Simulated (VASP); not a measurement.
Set up this calculation in VASP 6.6.1, as the native input.

* Task: single point
* Functional: PBE
* Potentials or basis: VASP PAW PBE potentials, release 64 (Zn, O, H)
* Cutoff: 520 eV
* k mesh: 4 × 2 × 2
* Occupations: fermi-dirac, width 0.1 eV
* Spin: no spin polarisation
* Dipole correction: no
* Further INCAR settings: ALGO = Normal; EDIFF = 1e-06; NBANDS = 46

The structure of Zn4HO4 (a cell with a defect) lies in POSCAR:

```
Zn4HO4
1.0
    3.2493080000      0.0000000000      0.0000000000
   -3.2493080000      5.6279660000      0.0000000000
    0.0000000000      0.0000000000      5.2057090000
Zn O H
4 4 1
Direct
    0.3333333926      0.3333333926      0.4999999040
    0.6666666074      0.1666666074      0.0000000000
    0.3333333926      0.8333333926      0.4999999040
    0.6666666074      0.6666666074      0.0000000000
    0.6666666074      0.1666666074      0.3790100445
    0.3333333926      0.3333333926      0.8790099485
    0.6666666074      0.6666666074      0.3790100445
    0.3333333926      0.8333333926      0.8790099485
   -0.0193476649     -0.0193476649     -0.0047647688
```

One way to write it, as run:

INCAR

```
SYSTEM = Zn4HO4
ALGO = Normal
EDIFF = 1E-6
ENCUT = 520
GGA = PE
GGA_COMPAT = .FALSE.
ISIF = 2
ISMEAR = -1
LASPH = .TRUE.
LCHARG = .FALSE.
LREAL = .FALSE.
LWAVE = .FALSE.
NBANDS = 46
NELM = 120
PREC = Accurate
SIGMA = 0.1
```

KPOINTS

```
k-points
0
G
  4 2 2
  0 0 0
```

Potentials or basis: VASP PAW PBE potentials, release 64 (Zn, O, H).

The run is started by

```sh
$ cat potpaw_PBE.64/Zn/POTCAR potpaw_PBE.64/O/POTCAR potpaw_PBE.64/H/POTCAR > POTCAR
$ mpirun -np 1 vasp_std > vasp.out
```

It gave:

```yaml
Pressure: 11.2 GPa
Largest_force: 0.980 eV/Å
Band_gap_on_the_k_mesh: zero (an odd number of electrons rules out a gap without spin polarisation)
```

Caveat: the k points lie up to 0.60 Å⁻¹ apart, too coarse for converged energies and pressures of a metal; an odd number of electrons without spin polarisation forces a metal; a magnetic or distorted state may lie lower.

It took 60 s on 1 thread of Intel(R) Xeon(R) Processor (Emerald Rapids), on a shared host, peak memory 0.21 GiB.
